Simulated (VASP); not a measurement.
# Nd3BeCl (P4mm) in VASP: further runs

The runs below take Nd3BeCl through single point, relaxation of cell and atoms, with PBE.

Everything below comes from runs of VASP 6.6.1. Logs are shortened: lines on timing, memory, paths and dates and some standing lists are left out, and cuts for length are marked.

## Step 1: The cell of the first run

The structure is tetragonal, space group P4mm (No. 99). The conventional cell has a = 4.479 Å, b = 4.479 Å, c = 5.820 Å, α = 90.00°, β = 90.00°, γ = 90.00°. Within 3.0 Å of Nd (site symmetry 2mm) lie 2 Be at 2.29 Å and 2 Nd at 2.81 Å and 2 Cl at 2.94 Å. Within 2.9 Å of Nd (site symmetry 4mm) lie 1 Be at 2.17 Å and 4 Nd at 2.81 Å. Within 2.9 Å of Be (site symmetry 4mm) lie 5 Nd at 2.17 to 2.29 Å. Within 3.9 Å of Cl (site symmetry 4mm) lie 8 Nd at 2.94 to 3.87 Å and 4 Be at 3.48 Å.

The cell was generated, and may not be a known phase.

## Step 2: Single point, PBE

INCAR reads:

```
SYSTEM = Nd3BeCl
PREC = Accurate ; ENCUT = 600
EDIFF = 1E-6 ; ISMEAR = 0
SIGMA = 0.1 ; LREAL = .False.
LASPH = .True. ; NELM = 200
ALGO = Normal ; ISIF = 2
LWAVE = .False. ; LCHARG = .False.
GGA = PE ; NBANDS = 29
GGA_COMPAT = .False. ; LMAXMIX = 6
```

KPOINTS reads:

```
Automatic mesh
0
Gamma
  4 4 4
  0 0 0
```

POSCAR reads:

```
Nd3BeCl
1.0
    4.4787008100      0.0000000000      0.0000000000
    0.0000000000      4.4787008100      0.0000000000
    0.0000000000      0.0000000000      5.8199571300
Nd Be Cl
3 1 1
Direct
    0.5000000000      0.0000000000      0.1874479200
    0.0000000000      0.5000000000      0.1874479200
    0.5000000000      0.5000000000      0.8953488300
    0.5000000000      0.5000000000      0.2674052100
    0.0000000000      0.0000000000      0.5138575400
```

Potentials or basis: VASP PAW PBE potentials, release 64 (Nd_3, Be, Cl), 4f in core.

On the command line:

```console
> cat potpaw_PBE.64/Nd_3/POTCAR potpaw_PBE.64/Be/POTCAR potpaw_PBE.64/Cl/POTCAR > POTCAR
> mpirun -np 1 vasp_std > vasp.out
```

OUTCAR:

```text
SYSTEM = Nd3BeCl
   PREC = Accurate
   ENCUT = 600
   EDIFF = 1E-6
   ISMEAR = 0
   LREAL = .False.
   LASPH = .True.
   NELM = 200
   ISIF = 2
   GGA = PE

 ion  position               nearest neighbor table
   1  0.500  0.000  0.187-   4 2.29   4 2.29   3 2.81   3 2.81   5 2.94   5 2.94   2 3.17   2 3.17
                             2 3.17   2 3.17
   2  0.000  0.500  0.187-   4 2.29   4 2.29   3 2.81   3 2.81   5 2.94   5 2.94   1 3.17   1 3.17
                             1 3.17   1 3.17
   3  0.500  0.500  0.895-   4 2.17   2 2.81   1 2.81   1 2.81   2 2.81
   4  0.500  0.500  0.267-   3 2.17   2 2.29   1 2.29   1 2.29   2 2.29
   5  0.000  0.000  0.514-   1 2.94   2 2.94   2 2.94   1 2.94

  LATTYP: Found a simple tetragonal cell.
 ALAT       =     4.4787008100
 C/A-ratio  =     1.2994744183

  Lattice vectors:

 A1 = (   4.4787008100,   0.0000000000,   0.0000000000)
 A2 = (   0.0000000000,   4.4787008100,   0.0000000000)
 A3 = (   0.0000000000,   0.0000000000,   5.8199571300)

Analysis of symmetry for initial positions (statically):
=====================================================================
 Subroutine PRICEL returns:
 Original cell was already a primitive cell.

 Routine SETGRP: Setting up the symmetry group for a
 simple tetragonal supercell.

 Subroutine GETGRP returns: Found  8 space group operations
 (whereof  8 operations were pure point group operations)
 out of a pool of 16 trial point group operations.

The static configuration has the point symmetry C_4v.

Analysis of symmetry for dynamics (positions and initial velocities):
=====================================================================
 Subroutine PRICEL returns:
 Original cell was already a primitive cell.

 Routine SETGRP: Setting up the symmetry group for a
 simple tetragonal supercell.

 Subroutine GETGRP returns: Found  8 space group operations
 (whereof  8 operations were pure point group operations)
 out of a pool of 16 trial point group operations.

The dynamic configuration has the point symmetry C_4v.

 Subroutine INISYM returns: Found  8 space group operations
 (whereof  8 operations are pure point group operations),
 and found     1 'primitive' translations

----------------------------------------------------------------------------------------

                                     Primitive cell

  volume of cell :     116.7411

  direct lattice vectors                    reciprocal lattice vectors
     4.478700810  0.000000000  0.000000000     0.223279036  0.000000000  0.000000000
     0.000000000  4.478700810  0.000000000     0.000000000  0.223279036  0.000000000
     0.000000000  0.000000000  5.819957130     0.000000000  0.000000000  0.171822571

  length of vectors
     4.478700810  4.478700810  5.819957130     0.223279036  0.223279036  0.171822571

  position of ions in fractional coordinates (direct lattice)
     0.500000000  0.000000000  0.187447920
     0.000000000  0.500000000  0.187447920
     0.500000000  0.500000000  0.895348830
     0.500000000  0.500000000  0.267405210
     0.000000000  0.000000000  0.513857540

  ion indices of the primitive-cell ions
   primitive index   ion index
                 1           1
                 2           2
                 3           3
                 4           4
                 5           5

----------------------------------------------------------------------------------------

 KPOINTS: Automatic mesh

Automatic generation of k-mesh.
 Grid dimensions read from file:
 generate k-points for:    4    4    4

 Generating k-lattice:

  Cartesian coordinates                     Fractional coordinates (reciprocal lattice)
     0.055819759  0.000000000  0.000000000     0.250000000  0.000000000  0.000000000
     0.000000000  0.055819759  0.000000000     0.000000000  0.250000000  0.000000000
     0.000000000  0.000000000  0.042955643     0.000000000  0.000000000  0.250000000

  Length of vectors
     0.055819759  0.055819759  0.042955643

  Shift w.r.t. Gamma in fractional coordinates (k-lattice)
     0.000000000  0.000000000  0.000000000

 Subroutine IBZKPT returns following result:
 ===========================================

 Found     18 irreducible k-points:

 Following reciprocal coordinates:
            Coordinates               Weight
  0.000000  0.000000  0.000000      1.000000
  0.250000  0.000000  0.000000      4.000000
  0.500000  0.000000  0.000000      2.000000
  0.250000  0.250000  0.000000      4.000000
  0.500000  0.250000  0.000000      4.000000
  0.500000  0.500000  0.000000      1.000000
[... 10 lines left out ...]
  0.500000  0.250000  0.500000      4.000000
  0.500000  0.500000  0.500000      1.000000
   k-points           NKPTS =     18   k-points in BZ     NKDIM =     18   number of bands    NBANDS=     29
   number of dos      NEDOS =    301   number of ions     NIONS =      5
   total plane-waves  NPLWV =  62208
   dimension x,y,z NGX =    36 NGY =   36 NGZ =   48
   dimension x,y,z NGXF=    72 NGYF=   72 NGZF=   96
   ions per type =               3   1   1
   NGX,Y,Z   is equivalent  to a cutoff of  13.36, 13.36, 13.71 a.u.
   NGXF,Y,Z  is equivalent  to a cutoff of  26.73, 26.73, 27.42 a.u.
 SYSTEM =  Nd3BeCl
   PREC   = accura    normal or accurate (medium, high low for compatibility)
   ISTART =      0    job   : 0-new  1-cont  2-samecut
   ICHARG =      2    charge: 1-file 2-atom 10-const
   ISPIN  =      1    spin polarized calculation?
   LNONCOLLINEAR =      F non collinear calculations
   LSORBIT =      F    spin-orbit coupling
   LASPH  =      T    aspherical Exc in radial PAW
   ENCUT  =  600.0 eV  44.10 Ry    6.64 a.u.   8.95  8.95 11.62*2*pi/ulx,y,z
   NELM   =    200;   NELMIN=  2; NELMDL= -5     # of ELM steps
   EDIFF  = 0.1E-05   stopping-criterion for ELM
   LREAL  =      F    real-space projection
   EDIFFG = 0.1E-04   stopping-criterion for IOM
   NSW    =      0    number of steps for IOM
   IBRION =     -1    ionic relax: 0-MD 1-quasi-New 2-CG
   NFREE  =      0    steps in history (QN), initial steepest desc. (CG)
   ISIF   =      2    stress and relaxation
   ISYM   =      2    0-nonsym 1-usesym 2-fastsym
   POTIM  = 0.5000    time-step for ionic-motion
   TEBEG  =    0.0;   TEEND  =   0.0 temperature during run
   PSTRESS=    0.0 pullay stress
   NELECT =      42.0000    total number of electrons
   NUPDOWN=      -1.0000    fix difference up-down
   EMIN   =  10.00;   EMAX   =-10.00  energy-range for DOS
   EFERMI =   0.00;   METHOD = LEGACY
   ISMEAR =     0;   SIGMA  =   0.10  broadening in eV -4-tet -1-fermi 0-gaus
   EFERMI_NEDOS =   21; number of points for ismear=-14 and -15
   IALGO  =     38    algorithm
   IMIX   =      4    mixing-type and parameters
     AMIX     =   0.40;   BMIX     =  1.00
     AMIX_MAG =   1.60;   BMIX_MAG =  1.00
  volume/ion in A,a.u.               =      23.35       157.56
  Fermi-wavevector in a.u.,A,eV,Ry     =   1.164349  2.200301 18.445546  1.355709
  Thomas-Fermi vector in A             =   2.300888
   LORBIT       =      0    0 simple, 1 ext, 2 COOP (PROOUT), +10 PAW based schemes
   GGA     = PE    functional components
   LHFCALC =     F    Hartree Fock is set to
   AEXX    =    0.0000 exact exchange contribution
   IVDW    =     0    specifies the selected vdW correction
   LEPSILON=     F    determine dielectric tensor
   LRPA    =     F    only Hartree local field effects (RPA)
 non-spin polarized calculation
 Gauss-broadening in eV      SIGMA  =   0.10
  energy-cutoff  :      600.00
  volume of cell :      116.74
 maximum number of plane-waves:      3936
 NGX is ok and might be reduce to    36

 number of electron      41.9999999 magnetization

 Free energy of the ion-electron system (eV)
  ---------------------------------------------------
  ext. energy  EPLUGINS =         0.00000000
  ---------------------------------------------------
  free energy    TOTEN  =       -12.95601337 eV

  energy without entropy =      -12.90941470  energy(sigma->0) =      -12.93271403

 E-fermi :   4.4148     XC(G=0):  -9.9234

 val. band max:        4.4059242810   @ k =   0.2500   0.2500   0.2500
 cond. band min:       4.4156161572   @ k =   0.2500   0.2500   0.0000
 fundamental gap:      0.0096918761
 Fermi energy:         4.4148307538

 k-point     1 :       0.0000    0.0000    0.0000
  band No.  band energies     occupation
      1     -33.8914      2.00000
      2     -32.8334      2.00000
      3     -32.7793      2.00000
      4     -16.3907      2.00000
      5     -16.3907      2.00000
      6     -15.7338      2.00000
[... 21 lines left out ...]
     28       8.1651      0.00000
     29       8.1663      0.00000

 k-point     2 :       0.2500    0.0000    0.0000
  band No.  band energies     occupation
      1     -33.8046      2.00000
      2     -32.9077      2.00000
      3     -32.8067      2.00000
      4     -16.3527      2.00000
      5     -16.2735      2.00000
      6     -15.7056      2.00000
[... 21 lines left out ...]
     28       8.3231      0.00000
     29       8.5901      0.00000

 k-point     3 :       0.5000    0.0000    0.0000
  band No.  band energies     occupation
      1     -33.6918      2.00000
      2     -33.0339      2.00000
      3     -32.8080      2.00000
      4     -16.2809      2.00000
      5     -16.1359      2.00000
      6     -15.7367      2.00000
[... 21 lines left out ...]
     28       7.2891      0.00000
     29       7.9607      0.00000

 k-point     4 :       0.2500    0.2500    0.0000
  band No.  band energies     occupation
      1     -33.7200      2.00000
      2     -32.9058      2.00000
      3     -32.9042      2.00000
      4     -16.7596      2.00000
      5     -15.8193      2.00000
      6     -15.6860      2.00000
[... 405 lines left out ...]
     28       7.5166      0.00000
     29       8.7619      0.00000

 k-point    17 :       0.5000    0.2500    0.5000
  band No.  band energies     occupation
      1     -33.6074      2.00000
      2     -33.0307      2.00000
      3     -32.9029      2.00000
      4     -16.9030      2.00000
      5     -15.7399      2.00000
      6     -15.6853      2.00000
[... 21 lines left out ...]
     28       7.2623      0.00000
     29       8.9524      0.00000

 k-point    18 :       0.5000    0.5000    0.5000
  band No.  band energies     occupation
      1     -33.4931      2.00000
      2     -33.0276      2.00000
      3     -33.0276      2.00000
      4     -17.1535      2.00000
      5     -15.7087      2.00000
      6     -15.7087      2.00000
[... 21 lines left out ...]
     28       8.2793      0.00000
     29       8.3277      0.00000

------------------------ aborting loop because EDIFF is reached ----------------------------------------

  FORCE on cell =-STRESS in cart. coord.  units (eV):
  Direction    XX          YY          ZZ          XY          YZ          ZX
  --------------------------------------------------------------------------------------
  -------------------------------------------------------------------------------------
  Total       21.5646175     21.5646175     14.3597552      0.0000000      0.0000000      0.0000000
  in kB      295.9568892    295.9568892    197.0759955      0.0000000      0.0000000      0.0000000
  external PRESSURE =     262.9965913 kB  Pullay stress =       0.0000000 kB

 VOLUME and BASIS-vectors are now :
 -----------------------------------------------------------------------------
  energy-cutoff  :      600.00
  volume of cell :      116.74
      direct lattice vectors                 reciprocal lattice vectors
     4.478700810  0.000000000  0.000000000     0.223279036  0.000000000  0.000000000
     0.000000000  4.478700810  0.000000000     0.000000000  0.223279036  0.000000000
     0.000000000  0.000000000  5.819957130     0.000000000  0.000000000  0.171822571

 POSITION                                       TOTAL-FORCE (eV/Angst)
 -----------------------------------------------------------------------------------
      2.23935      0.00000      1.09094         0.000000      0.000000      0.872616
      0.00000      2.23935      1.09094         0.000000      0.000000      0.872616
      2.23935      2.23935      5.21089         0.000000      0.000000     -7.857631
      2.23935      2.23935      1.55629         0.000000     -0.000000      5.689141
      0.00000      0.00000      2.99063         0.000000      0.000000      0.423258
 -----------------------------------------------------------------------------------
    total drift:                                0.000000      0.000000      0.000028

  FREE ENERGIE OF THE ION-ELECTRON SYSTEM (eV)
  ---------------------------------------------------
  free  energy   TOTEN  =       -12.9560133677 eV

  energy  without entropy=      -12.9094146990  energy(sigma->0) =      -12.93271403
```

Wall time 29 s (1 thread of Intel Xeon 6975P-C (Granite Rapids), shared host); peak memory 0.27 GiB.

What came out:

* Free energy: -12.9560 eV
* Pressure: 26.3 GPa
* Largest force: 7.858 eV/Å
* Band gap on the k mesh: zero (bands 21 and 22 overlap by 0.74 eV)

Forces on the atoms (eV/Å):
```
Nd   0.000  0.000  0.873
Nd   0.000  0.000  0.873
Nd   0.000  0.000 -7.858
Be   0.000  0.000  5.689
Cl   0.000  0.000  0.423
```

Levels at points of the mesh, in eV from the Fermi level:
| k point | band 17 | band 18 | band 19 | band 20 | band 21 | band 22 | band 23 | band 24 | band 25 | band 26 |
| --- | --- | --- | --- | --- | --- | --- | --- | --- | --- | --- |
| (0.00, 0.00, 0.00) | -4.49 | -2.26 | -1.94 | -0.63 | -0.31 | 0.09 | 0.09 | 2.49 | 2.78 | 2.78 |
| (0.50, 0.00, 0.00) | -2.86 | -1.98 | -0.32 | -0.30 | -0.12 | 0.19 | 0.74 | 0.75 | 1.06 | 2.33 |
| (0.50, 0.50, 0.00) | -3.03 | -3.03 | -2.29 | -0.79 | 0.64 | 1.28 | 1.57 | 1.57 | 2.36 | 2.36 |
| (0.00, 0.00, 0.50) | -4.17 | -2.23 | -1.58 | -0.05 | 0.11 | 0.20 | 0.20 | 0.24 | 2.78 | 2.78 |
| (0.50, 0.00, 0.50) | -2.43 | -1.97 | -1.09 | -0.14 | 0.34 | 0.41 | 0.47 | 0.52 | 1.71 | 2.03 |
| (0.50, 0.50, 0.50) | -2.90 | -2.90 | -2.48 | -1.53 | -0.16 | 1.02 | 1.02 | 1.21 | 2.59 | 2.59 |

Caveat: the stress differs along the axes, from 20 to 30 GPa; spin-orbit coupling is left out, which moves the levels of the heavy elements; the 4f electrons are frozen in the core, so they carry no moment and show no levels; the run has no spin polarisation; forces of over 1 eV/Å act on the atoms, so gaps and moduli don't describe the material at rest. With open d or f shells a metallic result of PBE can be an artefact of self-interaction; +U or a hybrid may open a gap.

## Step 3: Relaxation of cell and atoms, PBE

INCAR reads:

```
PREC     = Accurate       # precision mode
ENCUT    = 600            # plane-wave cutoff, eV
EDIFF    = 1E-7           # SCF threshold, eV
ISMEAR   = 0              # smearing method
SIGMA    = 0.1            # smearing width, eV
LREAL    = F              # projectors in reciprocal space
LASPH    = T              # aspherical terms in the spheres
NELM     = 200            # most SCF steps
ALGO     = Normal         # electronic algorithm
ISIF     = 3              # what is computed and relaxed
LWAVE    = F              # write WAVECAR
LCHARG   = F              # write CHGCAR
GGA      = PE             # functional
IBRION   = 2              # ionic algorithm
NSW      = 90             # ionic steps
EDIFFG   = -0.04          # ionic threshold
GGA_COMPAT= F            
NELMIN   = 4            
LMAXMIX  = 6              # l up to which the mixer works
```

KPOINTS reads:

```
regular mesh
0
Gamma
  4 4 4
```

POSCAR is that of step 2.

Potentials or basis: VASP PAW PBE potentials, release 64 (Nd_3, Be, Cl), 4f in core.

On the command line:

```console
> cat potpaw_PBE.64/Nd_3/POTCAR potpaw_PBE.64/Be/POTCAR potpaw_PBE.64/Cl/POTCAR > POTCAR
> mpirun -np 1 vasp_std > vasp.out
```

Run time: 14 min. Hardware: 1 thread of Intel Xeon 6975P-C (Granite Rapids), shared host; peak memory 0.29 GiB.

The run converged. Its results:

```yaml
Free_energy: -20.6921 eV
Relaxed_volume: 35.39 Å³/atom
Relaxed_cell: a = 5.656 Å, b = 5.656 Å, c = 5.531 Å, α = 90.00°, β = 90.00°, γ = 90.00°
Space_group_after_relaxing_to_0.1_Å: P4/mmm (No. 123)
Pressure_after_relaxing: 0.1 GPa
Largest_force_after_relaxing: 0.039 eV/Å
Band_gap_on_the_k_mesh: zero (bands 21 and 22 overlap by 0.78 eV)
```

Forces on the atoms (eV/Å):
```
Nd   0.000  0.000 -0.006
Nd   0.000  0.000 -0.006
Nd   0.000  0.000  0.039
Be   0.000  0.000 -0.021
Cl   0.000  0.000 -0.006
```

Final structure:
```
Nd Be Cl
1.0
     5.65622    0.00000    0.00000
     0.00000    5.65622    0.00000
     0.00000    0.00000    5.53148
Nd Be Cl
3 1 1
Direct
  0.50000 0.00000 0.31024
  0.00000 0.50000 0.31024
  0.50000 0.50000 0.80877
  0.50000 0.50000 0.30961
  0.00000 0.00000 0.31266
```

Levels at points of the mesh, in eV from the Fermi level:
| k point | band 18 | band 19 | band 20 | band 21 | band 22 | band 23 | band 24 | band 25 |
| --- | --- | --- | --- | --- | --- | --- | --- | --- |
| (0.00, 0.00, 0.00) | -1.72 | -0.83 | -0.62 | -0.48 | -0.48 | 1.65 | 1.65 | 1.78 |
| (0.50, 0.00, 0.00) | -1.25 | -1.06 | -0.14 | -0.13 | 0.01 | 0.25 | 0.83 | 0.86 |
| (0.50, 0.50, 0.00) | -1.40 | -1.40 | -0.37 | 0.10 | 0.10 | 0.33 | 1.00 | 1.00 |
| (0.00, 0.00, 0.50) | -1.34 | -0.62 | -0.04 | 0.07 | 0.07 | 0.22 | 0.22 | 0.49 |
| (0.50, 0.00, 0.50) | -1.77 | -1.60 | -0.70 | 0.07 | 0.15 | 0.80 | 1.02 | 1.20 |
| (0.50, 0.50, 0.50) | -1.85 | -1.85 | -1.31 | 0.27 | 0.99 | 1.16 | 1.16 | 1.26 |

Caveat: the volume moved by over 15 % at a fixed basis, so the end points are rough; spin-orbit coupling is left out, which moves the levels of the heavy elements; the 4f electrons are frozen in the core, so they carry no moment and show no levels; the run has no spin polarisation. Spin polarisation is off, so any magnetic state and its effect on volume and gap are missing.

The gap in the log of VASP goes by the Fermi energy; the results here count the filled bands.